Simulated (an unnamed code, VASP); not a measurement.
**HfC5 in VASP and in the unnamed code**

```
Hf C
1.0
    -2.20042    2.91084    3.21404
     2.20042   -2.91084    3.21404
     2.20042    2.91084   -3.21404
Hf C
1 5
Direct
  0.50000 0.50000 0.00000
  0.11276 0.50000 0.61276
  0.88724 0.50000 0.38724
  0.29344 0.79344 0.50000
  0.70656 0.20656 0.50000
  0.50000 0.00000 0.50000
```

Alike in both runs: functional PBE; k mesh 6 × 6 × 6; occupations gaussian, width 0.1 eV; no spin polarisation.

The unnamed code relaxed the structure, and its values are those at the end. VASP's run is a single point on that final structure, the one shown.

|  | VASP | unnamed code |
| --- | --- | --- |
| version | VASP 6.6.1 | unnamed code |
| potentials or method | VASP PAW PBE potentials, release 64 (Hf_pv, C) | scalar-relativistic, plane waves, PAW |
| plane-wave cutoff (eV) | 520 | 420 |
| valence electrons in the cell | 30 | 46 |

VASP gave:

| Item | Value |
| --- | --- |
| gap on the k mesh at the Fermi level (eV) | none |
| pressure (GPa) | -0.3 |
| rms of the force components (eV/Å) | 0.044 |

Question: What did the unnamed code give for the same quantities?

Answer: gap on the k mesh at the Fermi level (eV): none; pressure (GPa): 0.0; rms of the force components (eV/Å): 0.006.

A gap of «none» marks a metal or a gap that the smearing closes. With one functional, cell and mesh, what is left measures potentials, basis and numerics. VASP's potentials hold 30 valence electrons a cell and the unnamed code's 46, so a difference there can come from the potentials and not from the codes.

Spin-orbit coupling is off throughout.

Cost of the runs:

|  | VASP | unnamed code |
| --- | --- | --- |
| wall time | not given | 16 s |
| run on | 1 core | 1 thread |
| processor | AMD EPYC 9R45 (Zen 5) | Intel Xeon Platinum 8488C (Sapphire Rapids) |
| launch command | `mpirun -np 1 vasp_std > vasp.out` | `dft run input.yaml --threads 1 --pin off --max-ram 2560MiB --backend cpu --events-out ev --progress --plain --runs-dir out` |

Each time is that of a single run on a host shared with other jobs, which can slow it. The unnamed code's time covers its whole relaxation, of 4 steps. The unnamed code was a development build.
